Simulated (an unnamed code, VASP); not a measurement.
# HC4: VASP beside the unnamed code

Contents of INCAR:

```
PREC = Accurate
ENCUT = 520
EDIFF = 1E-6
ISMEAR = 0
SIGMA = 0.1
LREAL = False
LASPH = True
NELM = 100
ALGO = Normal
ISIF = 2
LWAVE = False
LCHARG = False
LDIPOL = True
IDIPOL = 3
DIPOL = 0.5 0.5 0.262
GGA = PE
IVDW = 12
NBANDS = 28
```

KPOINTS

```
Automatic mesh
0
Gamma
  6 6 1
```

File POSCAR:

```
HC4
1.0
    4.9314011428      0.0000000001      0.0000000000
   -2.4657005715      4.2707186659      0.0000000000
    0.0000000000      0.0000000000     18.0000000000
C H
8 2
Direct
    0.1666666667      0.3333333333      0.2222222222
    0.1666666667      0.8333333333      0.2222222222
    0.6666666667      0.3333333333      0.2222222222
    0.6666666667      0.8333333333      0.2222222222
    0.3333333333      0.1666666667      0.2222222222
    0.3333333333      0.6666666667      0.2222222222
    0.8333333333      0.1666666667      0.2222222222
    0.8333333333      0.6666666667      0.2222222222
    0.1739562988      0.1739571079      0.4222222222
    0.3260437012      0.3260428921      0.4222222222
```

Input for the unnamed code:

```yaml
crystal:
  lattice:
    - [4.9314011428, 1.0e-10, 0.0]
    - [-2.4657005715, 4.2707186659, 0.0]
    - [0.0, 0.0, 18.0]
  atoms:
    - { symbol: C, position: [0.1666666667, 0.3333333333, 0.2222222222] }
    - { symbol: C, position: [0.1666666667, 0.8333333333, 0.2222222222] }
    - { symbol: C, position: [0.6666666667, 0.3333333333, 0.2222222222] }
    - { symbol: C, position: [0.6666666667, 0.8333333333, 0.2222222222] }
    - { symbol: C, position: [0.3333333333, 0.1666666667, 0.2222222222] }
    - { symbol: C, position: [0.3333333333, 0.6666666667, 0.2222222222] }
    - { symbol: C, position: [0.8333333333, 0.1666666667, 0.2222222222] }
    - { symbol: C, position: [0.8333333333, 0.6666666667, 0.2222222222] }
    - { symbol: H, position: [0.1739562988, 0.1739571079, 0.4222222222] }
    - { symbol: H, position: [0.3260437012, 0.3260428921, 0.4222222222] }
basis:
  ecutwfc: 420
kpoints:
  mp_grid: { grid: [6, 6, 1] }
hamiltonian:
  xc: pbe
  pseudopotentials: { kind: paw, paw: { folder: soft_1 } }
  dispersion: d3bj
scf:
  occupations: { method: gaussian, width: 0.1 }
output:
  forces: true
  eigenvalues: true
efield:
  axis: 3
  dipole_correction: true
  ramp_width: 0.04
```

Alike in both runs: task single point; functional PBE; dispersion D3(BJ); k mesh 6 × 6 × 1; occupations gaussian, width 0.1 eV; no spin polarisation.

|  | VASP | unnamed code |
| --- | --- | --- |
| version | VASP 6.6.1 | unnamed code |
| potentials or method | VASP PAW PBE potentials, release 64 (C, H) | scalar-relativistic, plane waves, PAW |
| plane-wave cutoff (eV) | 520 | 420 |
| valence electrons in the cell | 34 | 34 |

The unnamed code gave:

* gap on the k mesh at the Fermi level (eV): none
* rms of the force components (eV/Å): 0.013

Question: What did VASP give for the same quantities?

Answer: gap on the k mesh at the Fermi level (eV): none; rms of the force components (eV/Å): 0.007.

Atom by atom the forces differ by 0.007 eV/Å (rms over components). A gap of «none» marks a metal or a gap that the smearing closes. The unnamed code's warnings: structure snapped to symmetry.

Run times:

|  | VASP | unnamed code |
| --- | --- | --- |
| wall time | not given | 11 s |
| run on | 1 core | 1 thread |
| processor | Intel Xeon 6975P-C (Granite Rapids) | Arm Neoverse V2 |
| launch command | `mpirun -np 1 vasp_std > vasp.out` | `dft run input.yaml --threads 1 --pin off --max-ram 3072MiB --backend cpu --events-out ev --progress --plain --runs-dir out` |

Each time is that of a single run on a shared host, so it is rough. A run may also have computed things that aren't shown. The unnamed code was a development build. These times show the scale of the cost.
